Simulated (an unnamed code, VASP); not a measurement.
## Two plane-wave programs on Lu

Contents of INCAR:

```
SYSTEM = Lu
PREC     = Accurate       ! precision mode
ENCUT    = 520            ! plane-wave cutoff, eV
EDIFF    = 1E-6           ! SCF threshold, eV
ISMEAR   = -1             ! smearing method
SIGMA    = 0.1            ! smearing width, eV
LREAL    = .False.        ! projectors in reciprocal space
LASPH    = .True.         ! aspherical terms in the spheres
NELM     = 100            ! most SCF steps
ALGO     = Normal         ! electronic algorithm
ISIF     = 2              ! what is computed and relaxed
LWAVE    = .False.        ! write WAVECAR
LCHARG   = .False.        ! write CHGCAR
GGA      = B5             ! functional
ALDAX    = 1.0          
AGGAX    = 1.0          
AGGAC    = 1.0          
ALDAC    = 0.0          
NBANDS   = 32             ! bands
```

The input KPOINTS:

```
Automatic mesh
0
Gamma
  8 8 8
  0 0 0
```

File POSCAR:

```
Lu
1.0
    0.0000000000      3.7037455231      3.7037455231
    3.7037455231      0.0000000000      3.7037455231
    3.7037455231      3.7037455231      0.0000000000
Lu
2
Direct
    0.1250000000      0.1250000000      0.1250000000
    0.8750000000      0.8750000000      0.8750000000
```

Input for the unnamed code:

```yaml
crystal:
  lattice:
    - [0.0, 3.7037455231, 3.7037455231]
    - [3.7037455231, 0.0, 3.7037455231]
    - [3.7037455231, 3.7037455231, 0.0]
  atoms:
    - { symbol: Lu, position: [0.125, 0.125, 0.125] }
    - { symbol: Lu, position: [0.875, 0.875, 0.875] }
hamiltonian:
  xc: blyp
  pseudopotentials:
    kind: paw
    paw:
      Lu: "pseudopotentials/Lu.paw"
basis:
  ecutwfc: 420
  fft_grid_basis: typed
kpoints:
  mp_grid: { grid: [8, 8, 8], shift: [0, 0, 0] }
magnetization:
  spin_polarized: false
scf:
  occupations: { method: fermi_dirac, width: 0.1 }
  lower_state_search: "off"
output:
  stress: true
```

Alike in both runs: task single point; functional BLYP; k mesh 8 × 8 × 8; occupations fermi-dirac, width 0.1 eV; no spin polarisation.

|  | VASP | unnamed code |
| --- | --- | --- |
| version | VASP 6.6.1 | unnamed code |
| potentials or method | VASP PAW PBE potentials, release 64 (Lu) | plane waves (420 eV) with PAW, scalar-relativistic |
| plane-wave cutoff (eV) | 520 | 420 |
| valence electrons in the cell | 50 | 50 |

```tsv
	VASP	unnamed code	unnamed code less VASP
pressure (GPa)	1.0	1.0	0.00
```

VASP's potentials were made for PBE, not for BLYP.

Spin-orbit coupling is off throughout.

Cost of the runs:

- unnamed code: 2.2 s of wall time on 2 threads of an Intel Xeon 6975P-C (Granite Rapids).

Each time is that of a single run on a host shared with other jobs, which can slow it. A time includes anything else that the run computed. The unnamed code was a development build.
